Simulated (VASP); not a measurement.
## PaTe: single point with PBE+U

PaTe:

```xyz
2
Lattice="3.8492 0.0000 0.0000 0.0000 3.8492 0.0000 0.0000 0.0000 3.8492" Properties=species:S:1:pos:R:3 pbc="T T T"
Pa    0.0000    0.0000    0.0000
Te    1.9246    1.9246    1.9246
```

| Quantity | Value |
| --- | --- |
| Program | VASP 6.6.1 |
| Task | single point |
| Functional | PBE |
| Potentials or basis | VASP PAW PBE potentials, release 64 (Pa, Te) |
| Cutoff | 520 eV |
| k mesh | 8 × 8 × 8 |
| Occupations | gaussian, width 0.05 eV |
| Spin | collinear spin |
| Starting moments | [1.68, -0.04] μB |
| Hubbard terms | Pa f U = 3.0 eV |
| Dipole correction | no |
| Further INCAR settings | ALGO = Normal; EDIFF = 1e-06; NBANDS = 20 |

```
Pressure                                              : -4.7 GPa
Net moment                                            : 1.41 μB per cell
Site moments                                          : Pa +1.21; Te -0.04 μB
Valence electrons inside the program's atomic spheres : Pa 10.41; Te 3.43
```

Levels at points of the mesh, in eV from the Fermi level:
Spin up:
| k point | band 7 | band 8 | band 9 | band 10 | band 11 | band 12 | band 13 | band 14 |
| --- | --- | --- | --- | --- | --- | --- | --- | --- |
| (0.00, 0.00, 0.00) | -2.16 | -2.07 | -2.07 | -2.07 | 1.05 | 1.17 | 1.17 | 1.17 |
| (0.50, 0.00, 0.00) | -2.77 | -2.77 | -1.30 | -0.06 | 0.35 | 0.38 | 0.38 | 1.02 |
| (0.50, 0.50, 0.00) | -4.08 | -2.09 | -1.68 | 0.03 | 0.03 | 0.69 | 0.75 | 0.75 |
| (0.50, 0.50, 0.50) | -5.65 | -5.65 | 0.14 | 0.14 | 0.14 | 1.40 | 1.69 | 1.69 |
Spin down:
```tsv
k point	band 7	band 8	band 9	band 10	band 11	band 12
(0.00, 0.00, 0.00)	-1.81	-1.81	-1.64	-1.64	1.57	1.63
(0.50, 0.00, 0.00)	-2.70	-2.70	-0.67	0.70	1.65	1.69
(0.50, 0.50, 0.00)	-4.02	-1.57	-1.54	1.00	1.00	1.38
(0.50, 0.50, 0.50)	-5.58	-5.58	1.86	1.86	1.86	2.10
```

Eigenvalues of the final occupation matrices:
```csv
site,spin,trace,eigenvalues
site 1 f,1,1.13,0.01 0.01 0.01 0.05 0.35 0.35 0.35
site 1 f,2,0.10,0.01 0.01 0.01 0.01 0.01 0.01 0.04
```

Run time: 86 s on 1 thread of Intel(R) Xeon(R) Platinum 8259CL CPU @ 2.50GHz (Skylake/Cascade Lake) (shared host), peak memory 0.24 GiB.

Caveat: the cell stands under tension; spin-orbit coupling is left out, which moves the levels of the heavy elements; the U is typed as a test and isn't derived for this compound.
